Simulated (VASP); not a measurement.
# FeAu (R-3m) in VASP: a series of runs

FeAu is run at these levels: PBEsol, PBE; tasks: relaxation of cell and atoms.

All numbers are computed with VASP 6.6.1; they aren't measurements. Logs are shortened: lines on timing, memory, paths and dates and some standing lists are left out, and cuts for length are marked.

### Step 1. The cell of the first run

Symmetry: R-3m, No. 166, trigonal system. The conventional cell has a = 2.823 Å, b = 2.823 Å, c = 13.408 Å, α = 90.00°, β = 90.00°, γ = 120.00°. Within 3.6 Å of Au (site symmetry -3m) lie 6 Fe at 2.77 Å and 6 Au at 2.82 Å. Within 3.6 Å of Fe (site symmetry -3m) lie 6 Au at 2.77 Å and 6 Fe at 2.82 Å.

### Step 2. Relaxation of cell and atoms, PBEsol, collinear spin, ferromagnetic start

The input, INCAR:

```
  ALGO = Normal
  EDIFF = 1E-7
  EDIFFG = -0.01
  ENCUT = 600
  GGA = PS
  GGA_COMPAT = F
  IBRION = 2
  ISIF = 3
  ISMEAR = -1
  ISPIN = 2
  LASPH = T
  LCHARG = F
  LMAXMIX = 4
  LORBIT = 11
  LREAL = F
  LWAVE = F
  MAGMOM = 0 3
  NELM = 200
  NELMIN = 4
  NSW = 60
  PREC = Accurate
  SIGMA = 0.05
```

The input, KPOINTS:

```
k-points
0
Gamma
  11 11 11
```

The input, POSCAR:

```
FeAu
1.0
    1.4117478522      0.8150730025      4.4694532999
   -1.4117478522      0.8150730025      4.4694532999
    0.0000000000     -1.6301460050      4.4694532999
Au Fe
1 1
Direct
    0.0000000000      0.0000000000      0.0000000000
    0.5000000000      0.5000000000      0.5000000000
```

Potentials or basis: VASP PAW PBE potentials, release 64 (Au, Fe).

The run is started by

```bash
cat potpaw_PBE.64/Au/POTCAR potpaw_PBE.64/Fe/POTCAR > POTCAR
mpirun -np 1 vasp_std > vasp.out
```

OUTCAR:

```text
EDIFF = 1E-7
   EDIFFG = -0.01
   ENCUT = 600
   GGA = PS
   IBRION = 2
   ISIF = 3
   ISMEAR = -1
   ISPIN = 2
   LASPH = T
   LORBIT = 11
   LREAL = F
   NELM = 200
   NELMIN = 4
   NSW = 60
   PREC = Accurate

 ion  position               nearest neighbor table
   1  0.000  0.000  0.000-   2 2.77   2 2.77   2 2.77   2 2.77   2 2.77   2 2.77
   2  0.500  0.500  0.500-   1 2.77   1 2.77   1 2.77   1 2.77   1 2.77   1 2.77

  LATTYP: Found a trigonal (rhomboedric) cell.
 ALAT       =     4.7574561267
 COS(alpha) =     0.8238856747

  Lattice vectors:

 A1 = (   1.4117478522,   0.8150730025,   4.4694532999)
 A2 = (  -1.4117478522,   0.8150730025,   4.4694532999)
 A3 = (   0.0000000000,  -1.6301460050,   4.4694532999)

Analysis of symmetry for initial positions (statically):
=====================================================================
 Subroutine PRICEL returns:
 Original cell was already a primitive cell.

 Routine SETGRP: Setting up the symmetry group for a
 trigonal (rhombohedral) supercell.

 Subroutine GETGRP returns: Found 12 space group operations
 (whereof 12 operations were pure point group operations)
 out of a pool of 12 trial point group operations.

The static configuration has the point symmetry D_3d.

Analysis of symmetry for dynamics (positions and initial velocities):
=====================================================================
 Subroutine PRICEL returns:
 Original cell was already a primitive cell.

 Routine SETGRP: Setting up the symmetry group for a
 trigonal (rhombohedral) supercell.

 Subroutine GETGRP returns: Found 12 space group operations
 (whereof 12 operations were pure point group operations)
 out of a pool of 12 trial point group operations.

The dynamic configuration has the point symmetry D_3d.

Analysis of structural, dynamic, and magnetic symmetry:
=====================================================================
 Subroutine PRICEL returns:
 Original cell was already a primitive cell.

 Routine SETGRP: Setting up the symmetry group for a
 trigonal (rhombohedral) supercell.

 Subroutine GETGRP returns: Found 12 space group operations
 (whereof 12 operations were pure point group operations)
 out of a pool of 12 trial point group operations.

The overall configuration has the point symmetry D_3d.

 Subroutine INISYM returns: Found 12 space group operations
 (whereof 12 operations are pure point group operations),
 and found     1 'primitive' translations

----------------------------------------------------------------------------------------

[... 123 lines left out ...]
 conjugate gradient relaxation of ions
 spin polarized calculation
  energy-cutoff  :      600.00
  volume of cell :       30.86
 maximum number of plane-waves:      1055
 NGX is ok and might be reduce to    40

--------------------------------------- Ionic step        1  -------------------------------------------

 number of electron      19.0000001 magnetization       2.9075163

 Free energy of the ion-electron system (eV)
  ---------------------------------------------------
  ext. energy  EPLUGINS =         0.00000000
  ---------------------------------------------------
  free energy    TOTEN  =       -12.28770497 eV

  energy without entropy =      -12.27275655  energy(sigma->0) =      -12.28023076

------------------------ aborting loop because EDIFF is reached ----------------------------------------

  FORCE on cell =-STRESS in cart. coord.  units (eV):
  Direction    XX          YY          ZZ          XY          YZ          ZX
  --------------------------------------------------------------------------------------
  -------------------------------------------------------------------------------------
  Total       -1.8198312     -1.8198312     -1.5264196      0.0000000     -0.0000000      0.0000000
  in kB      -94.4892482    -94.4892482    -79.2547374      0.0000000     -0.0000000      0.0000000
  external PRESSURE =     -89.4110780 kB  Pullay stress =       0.0000000 kB
[... 167 lines left out ...]
--------------------------------------- Ionic step        6  -------------------------------------------

 number of electron      19.0000002 magnetization       2.8440614

 Free energy of the ion-electron system (eV)
  ---------------------------------------------------
  ext. energy  EPLUGINS =         0.00000000
  ---------------------------------------------------
  free energy    TOTEN  =       -12.34127137 eV

  energy without entropy =      -12.32625060  energy(sigma->0) =      -12.33376099

 E-fermi :   8.0996     XC(G=0): -12.9070

 val. band max:        8.0990759034   @ k =  -0.1818   0.4545   0.1818
 cond. band min:       8.1001873788   @ k =   0.4545   0.4545   0.3636
 fundamental gap:      0.0011114754
 Fermi energy:         8.0995723147

 spin component 1

 k-point     1 :       0.0000    0.0000    0.0000
  band No.  band energies     occupation
      1      -1.9836      1.00000
      2       0.9589      1.00000
      3       2.8595      1.00000
      4       2.8595      1.00000
      5       4.2525      1.00000
      6       4.2525      1.00000
      7       4.8157      1.00000
      8       5.9067      1.00000
      9       5.9067      1.00000
     10       6.6318      1.00000
     11       6.6318      1.00000
     12       7.1455      1.00000
     13      12.5827      0.00000
     14      22.9359      0.00000
[... 403 lines left out ...]
      4       2.3945      1.00000
      5       3.6962      1.00000
      6       4.9312      1.00000
      7       5.1278      1.00000
      8       5.4807      1.00000
      9       5.5218      1.00000
     10       6.4321      1.00000
     11       6.8712      1.00000
     12      12.7581      0.00000
     13      13.3180      0.00000
     14      17.7896      0.00000
     15      18.8862      0.00000

 [... further k-points ...]

 spin component 2

 k-point     1 :       0.0000    0.0000    0.0000
  band No.  band energies     occupation
      1      -1.8992      1.00000
      2       1.1080      1.00000
      3       2.9555      1.00000
      4       2.9555      1.00000
      5       4.5928      1.00000
      6       4.5928      1.00000
      7       6.7213      1.00000
      8       7.2844      1.00000
      9       8.3930      0.00282
     10       8.3930      0.00282
     11       9.3694      0.00000
     12       9.3694      0.00000
     13      13.5911      0.00000
     14      22.9063      0.00000
[... 444 lines left out ...]
  FREE ENERGIE OF THE ION-ELECTRON SYSTEM (eV)
  ---------------------------------------------------
  free  energy   TOTEN  =       -12.3412713728 eV

  energy  without entropy=      -12.3262506031  energy(sigma->0) =      -12.33376099

 reached required accuracy - stopping structural energy minimisation

 total charge

# of ion       s       p       d       tot
------------------------------------------
    1        0.627   0.512   8.675   9.814
    2        0.395   0.387   6.146   6.928
--------------------------------------------------
tot          1.022   0.899  14.821  16.742

 magnetization (x)

# of ion       s       p       d       tot
------------------------------------------
    1       -0.013  -0.037   0.102   0.051
    2       -0.006  -0.017   2.826   2.803
--------------------------------------------------
tot         -0.019  -0.055   2.928   2.855
```

OSZICAR:

```text
N       E                     dE             d eps       ncg     rms          rms(c)
DAV:   1     0.112790127867E+03    0.11279E+03   -0.10126E+04  8824   0.158E+03
DAV:   2    -0.961536013141E+01   -0.12241E+03   -0.11178E+03  8907   0.284E+02
[... 60 lines left out ...]
       N       E                     dE             d eps       ncg     rms          rms(c)
DAV:   1    -0.123413439193E+02   -0.83015E-04   -0.31233E-03  9663   0.466E-01    0.560E-02
DAV:   2    -0.123413061921E+02    0.37727E-04   -0.18165E-04 12756   0.305E-01    0.574E-02
DAV:   3    -0.123412820858E+02    0.24106E-04   -0.95064E-05 11047   0.229E-01    0.280E-02
DAV:   4    -0.123412718194E+02    0.10266E-04   -0.13921E-05 12597   0.533E-02    0.967E-03
DAV:   5    -0.123412714493E+02    0.37011E-06   -0.13517E-06 12821   0.158E-02    0.323E-03
DAV:   6    -0.123412713728E+02    0.76553E-07   -0.68670E-08  5360   0.586E-03
   6 F= -.12341271E+02 E0= -.12333761E+02  d E =-.141730E-03  mag=     2.8441
```

Wall time 21 min (1 thread of Intel Xeon Platinum 8259CL at 2.50GHz (Skylake/Cascade Lake), shared host); peak memory 0.41 GiB.

Results:

```
Free energy                                           : -12.3413 eV
Relaxed volume                                        : 14.54 Å³/atom
Relaxed cell                                          : a = 4.682 Å, b = 4.682 Å, c = 4.682 Å, α = 34.31°, β = 34.31°, γ = 34.31°
Space group after relaxing (to 0.1 Å)                 : R-3m (No. 166)
Energy gained by relaxing                             : 26.8 meV/atom
Ionic steps                                           : 6
Pressure after relaxing                               : 0.1 GPa
Net moment                                            : 2.84 μB per cell
Site moments                                          : Au +0.05; Fe +2.80 μB
Valence electrons inside the program's atomic spheres : Au 9.81; Fe 6.93
```

Step by step:
```
step  energy change (eV)  largest force (eV/Å)  pressure (GPa)  volume (Å³)
   1              0.0000                0.0000           -8.94        30.86
   2              0.0272                0.0000           14.53        27.17
   3             -0.0534                0.0000           -0.13        29.10
   4             -0.0534                0.0000            0.07        29.07
   5             -0.0536                0.0000            0.06        29.07
   6             -0.0536                0.0000            0.05        29.07
```

Final structure:
```
CELL_PARAMETERS angstrom
1.38081 0.79721 4.40184
-1.38081 0.79721 4.40184
0.00000 -1.59443 4.40184
ATOMIC_POSITIONS crystal
Au 0.00000 0.00000 0.00000
Fe 0.50000 0.50000 0.50000
```

Levels at points of the mesh, in eV from the Fermi level:
Spin up:
| k point | band 9 | band 10 | band 11 | band 12 | band 13 | band 14 |
| --- | --- | --- | --- | --- | --- | --- |
| (0.00, 0.00, 0.00) | -2.19 | -1.47 | -1.47 | -0.95 | 4.48 | 14.84 |
Spin down:
| k point | band 4 | band 5 | band 6 | band 7 | band 8 | band 9 | band 10 | band 11 | band 12 | band 13 |
| --- | --- | --- | --- | --- | --- | --- | --- | --- | --- | --- |
| (0.00, 0.00, 0.00) | -5.14 | -3.51 | -3.51 | -1.38 | -0.82 | 0.29 | 0.29 | 1.27 | 1.27 | 5.49 |

Caveat: the PAW data sets were made with another functional, which shifts forces and pressure a little; spin-orbit coupling is left out, which moves the levels of the heavy elements.

### Step 3. Relaxation of cell and atoms, PBE, collinear spin, ferromagnetic start

The input, INCAR:

```
SYSTEM = FeAu
ALGO     = Normal         ! electronic algorithm
EDIFF    = 1E-7           ! SCF threshold, eV
EDIFFG   = -0.01          ! ionic threshold
ENCUT    = 600            ! plane-wave cutoff, eV
GGA      = PE             ! functional
GGA_COMPAT= .False.      
IBRION   = 2              ! ionic algorithm
ISIF     = 3              ! what is computed and relaxed
ISMEAR   = -1             ! smearing method
ISPIN    = 2              ! spin polarisation
LASPH    = .True.         ! aspherical terms in the spheres
LCHARG   = .False.        ! write CHGCAR
LMAXMIX  = 4              ! l up to which the mixer works
LORBIT   = 11             ! projections on sites
LREAL    = .False.        ! projectors in reciprocal space
LWAVE    = .False.        ! write WAVECAR
MAGMOM   = 0 3            ! initial moments
NELM     = 200            ! most SCF steps
NELMIN   = 4            
NSW      = 60             ! ionic steps
PREC     = Accurate       ! precision mode
SIGMA    = 0.05           ! smearing width, eV
```

The input, KPOINTS:

```
k-points
0
Gamma
  11 11 11
  0 0 0
```

POSCAR is that of step 2.

Potentials or basis: VASP PAW PBE potentials, release 64 (Au, Fe).

The run is started by

```bash
cat potpaw_PBE.64/Au/POTCAR potpaw_PBE.64/Fe/POTCAR > POTCAR
mpirun -np 1 vasp_std > vasp.out
```

Wall time 27 min (1 thread of Oxide Virtual Turin-like, shared host); peak memory 0.37 GiB.

The run converged. Its results:

```yaml
Free_energy: -10.9976 eV
Relaxed_volume: 15.30 Å³/atom
Relaxed_cell: a = 4.771 Å, b = 4.771 Å, c = 4.771 Å, α = 34.20°, β = 34.20°, γ = 34.20°
Space_group_after_relaxing_to_0.1_Å: R-3m (No. 166)
Energy_gained_by_relaxing: 1.0 meV/atom
Ionic_steps: 5
Pressure_after_relaxing: 0.0 GPa
Net_moment: 2.90 μB per cell
Site_moments: Au +0.04; Fe +2.88 μB
Valence_electrons_inside_the_program's_atomic_spheres: Au 9.76; Fe 6.84
```

The path:
```csv
step,energy change (eV),largest force (eV/Å),pressure (GPa),volume (Å³)
1,0.0000,0.0000,-1.25,30.86
2,-0.0007,0.0000,1.37,30.32
3,-0.0016,0.0000,0.23,30.55
4,-0.0019,0.0000,0.09,30.58
5,-0.0020,0.0000,0.02,30.60
```

Final structure:
```
Au Fe
1.0
     1.40300    0.81003    4.48766
    -1.40300    0.81003    4.48766
     0.00000   -1.62005    4.48766
Au Fe
1 1
Direct
  0.00000 0.00000 0.00000
  0.50000 0.50000 0.50000
```

Levels at points of the mesh, in eV from the Fermi level:
Spin up:
```tsv
k point	band 9	band 10	band 11	band 12	band 13	band 14
(0.00, 0.00, 0.00)	-2.28	-1.62	-1.62	-0.80	4.06	14.88
```
Spin down:
```
           k point  band 6  band 7  band 8  band 9  band 10  band 11
(0.00, 0.00, 0.00)   -3.40   -1.33   -0.71    0.29     0.29     1.25
```

Caveat: spin-orbit coupling is left out, which moves the levels of the heavy elements.
